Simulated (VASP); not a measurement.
Set up this calculation in VASP 6.6.1, as the native input.

* Task: single point
* Functional: PBEsol
* Potentials or basis: VASP PAW PBE potentials, release 64 (Fe, Ni)
* Cutoff: 520 eV
* k mesh: 16 × 16 × 16
* Occupations: gaussian, width 0.1 eV
* Spin: no spin polarisation
* Dipole correction: no
* Further INCAR settings: ALGO = Fast; EDIFF = 1e-06; NBANDS = 27

The structure of FeNi3 lies in POSCAR:

```
FeNi3
1.0
   -1.7185440316      1.7185440316      3.4425676286
    1.7185440316     -1.7185440316      3.4425676286
    1.7185440316      1.7185440316     -3.4425676286
Fe Ni
1 3
Direct
    0.0000000000      0.0000000000      0.0000000000
    0.5000000000      0.5000000000      0.0000000000
    0.7500000000      0.2500000000      0.5000000000
    0.2500000000      0.7500000000      0.5000000000
```

The input as run:

INCAR

```
SYSTEM = FeNi3
PREC = Accurate
ENCUT = 520
EDIFF = 1E-6
ISMEAR = 0
SIGMA = 0.1
LREAL = .FALSE.
LASPH = .TRUE.
NELM = 80
ALGO = Fast
ISIF = 2
LWAVE = .FALSE.
LCHARG = .FALSE.
GGA = PS
NBANDS = 27
```

KPOINTS

```
Automatic mesh
0
G
  16 16 16
  0 0 0
```

Potentials or basis: VASP PAW PBE potentials, release 64 (Fe, Ni).

Run with:

```bash
$ cat potpaw_PBE.64/Fe/POTCAR potpaw_PBE.64/Ni/POTCAR > POTCAR
$ mpirun -np 1 vasp_std > vasp.out
```

Results of the run:

```yaml
Pressure: 0.8 GPa
Band_gap_on_the_k_mesh: zero (bands 19 and 20 overlap by 0.72 eV)
```

Caveat: the PAW data sets were made with another functional, which shifts forces and pressure a little; the run has no spin polarisation.

It took 3.4 min on 1 thread of Intel(R) Xeon(R) 6975P-C (Granite Rapids), on a shared host, peak memory 0.45 GiB.
